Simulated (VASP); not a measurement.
CdS:

```
Cd S
1.0
     4.14064    0.00000    0.00000
    -0.54217    4.43740    0.00000
    -0.01866   -1.83208    4.94680
Cd S
2 2
Direct
  0.68798 0.78376 0.75540
  0.31492 0.72662 0.04587
  0.94644 0.30740 0.78864
  0.83631 0.89046 0.35415
```

The cell was generated, and may not be a known phase.

| Item | Value |
| --- | --- |
| Program | VASP 6.6.1 |
| Task | relaxation of cell and atoms |
| Functional | PBE |
| Potentials or basis | VASP PAW PBE potentials, release 64 (Cd, S) |
| Cutoff | 600 eV |
| k mesh | 4 × 4 × 4 |
| Occupations | gaussian, width 0.1 eV |
| Spin | no spin polarisation |

At the start: pressure 23.1 GPa; volume 22.72 Å³/atom.

**Question.** Where does the relaxation end?

**Answer.** Over 47 steps the energy falls by 1256.4 meV/atom and the volume is 26.16 Å³/atom (+15.1 %); space group P1 (No. 1, to 0.1 Å) before, P6_3mc (No. 186, to 0.1 Å).

Step by step:
```tsv
step	energy change (eV)	largest force (eV/Å)	pressure (GPa)	volume (Å³)
1	0.0000	6.6686	23.10	90.89
3	-2.2858	0.7717	0.40	115.81
5	-2.2898	0.7226	-0.18	117.50
7	-2.5658	0.7947	-1.07	117.83
9	-2.7828	2.6768	3.52	109.11
11	-2.9031	1.6317	1.52	111.70
13	-3.5220	2.3951	1.88	108.51
15	-3.7084	4.1241	3.25	103.27
17	-4.0470	2.8864	0.69	103.83
19	-4.1460	2.1972	-0.74	103.92
21	-4.2216	1.9229	-0.80	103.62
23	-4.5133	0.9326	0.86	100.66
25	-4.5599	0.8751	0.40	101.23
27	-4.7500	0.5557	-1.04	104.30
29	-4.8762	0.5368	1.06	101.27
31	-4.9365	0.2532	-0.45	104.16
33	-4.9507	0.2278	0.30	103.04
35	-4.9694	0.2850	-0.44	104.81
37	-4.9862	0.1863	-0.06	104.18
39	-4.9891	0.2145	0.21	103.76
41	-5.0043	0.1726	-0.04	104.47
43	-5.0193	0.1376	-0.07	104.74
45	-5.0248	0.0814	0.02	104.55
47	-5.0254	0.0207	-0.02	104.64
```

Final structure:
```
CELL_PARAMETERS angstrom
4.12941 -0.73694 -0.13219
-1.38932 3.92696 0.63894
0.05164 -1.10061 6.70946
ATOMIC_POSITIONS crystal
Cd 0.77838 0.83983 0.67520
Cd 0.11536 0.51435 0.17471
S 0.11117 0.50410 0.79691
S 0.78074 0.84997 0.29724
```

Caveat: the volume moved by over 15 % at a fixed basis, so the end points are rough.

The PBE cell relaxation behind this (4 atoms in its input) needed 49 min (wall time) on one MPI rank of Intel Xeon Platinum 8259CL (Skylake/Cascade Lake). Launch command: `mpirun -np 1 vasp_std > vasp.out`. The host was shared with other jobs, which can slow a run.
